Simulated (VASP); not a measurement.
SnO3: single point with PBE

The system is SnO3.

```
Sn O
1.0
     3.42546   -0.00053   -0.01246
     0.19201    4.09317    0.13232
     0.11562    1.46281    8.15510
Sn O
2 6
Direct
  0.25057 0.30917 0.35985
  0.74957 0.69103 0.64014
  0.83463 0.54686 0.19966
  0.66608 0.20722 0.19909
  0.74996 0.23479 0.53584
  0.16520 0.45304 0.80038
  0.33380 0.79268 0.80088
  0.25019 0.76522 0.46417
```

```json
{"Program": "VASP 6.6.1", "Task": "single point", "Functional": "PBE", "Potentials or basis": "VASP PAW PBE potentials, release 64 (Sn_d, O)", "Cutoff": "520 eV", "k mesh": "4 × 4 × 2", "Occupations": "gaussian, width 0.1 eV", "Spin": "no spin polarisation", "Dipole correction": "no", "Further INCAR settings": "ALGO = Normal; EDIFF = 1e-06; NBANDS = 42"}
```

- Pressure: 0.6 GPa
- Largest force: 0.176 eV/Å
- Band gap on the k mesh: 0.65 eV

Forces on the atoms (eV/Å):
```
Sn   0.002 -0.001  0.012
Sn  -0.002 -0.002 -0.010
O    0.021  0.170 -0.040
O   -0.023 -0.164 -0.051
O    0.000  0.001  0.007
O   -0.020 -0.170  0.040
O    0.023  0.164  0.051
O   -0.002  0.000 -0.009
```

Stress tensor (GPa, compression positive):
```
0.67 0.11 0.02
0.11 0.73 0.02
0.02 0.02 0.28
```

Levels at points of the mesh, in eV from the valence-band top:
```
           k point  band 28  band 29  band 30  band 31  band 32  band 33  band 34  band 35  band 36  band 37
(0.00, 0.00, 0.00)    -2.38    -1.47    -1.36    -0.38     0.00     0.65     2.35     4.45     4.47     5.71
(0.50, 0.00, 0.00)    -2.69    -0.71    -0.69    -0.28    -0.24     3.01     3.02     4.29     4.29     7.37
(0.00, 0.50, 0.00)    -3.06    -0.98    -0.91    -0.47    -0.30     2.81     2.86     3.47     3.52     6.28
(0.50, 0.50, 0.00)    -2.11    -0.60    -0.37    -0.37    -0.31     3.21     3.40     3.93     4.30     5.50
(0.00, 0.00, 0.50)    -2.38    -1.44    -1.34    -0.30    -0.09     0.78     2.29     4.44     4.48     5.39
(0.50, 0.00, 0.50)    -2.62    -0.71    -0.70    -0.28    -0.25     3.01     3.01     4.30     4.31     7.40
(0.00, 0.50, 0.50)    -3.05    -0.97    -0.90    -0.49    -0.31     2.83     2.89     3.44     3.50     6.28
(0.50, 0.50, 0.50)    -2.11    -0.66    -0.38    -0.34    -0.26     3.20     3.39     3.94     4.29     5.50
```

Run time: 45 s on 1 thread of Intel(R) Xeon(R) 6975P-C (Granite Rapids) (shared host), peak memory 0.25 GiB.

Caveat: the k points lie up to 0.46 Å⁻¹ apart; spin-orbit coupling is left out, which moves the levels of the heavy elements. A k mesh can miss the band edges.
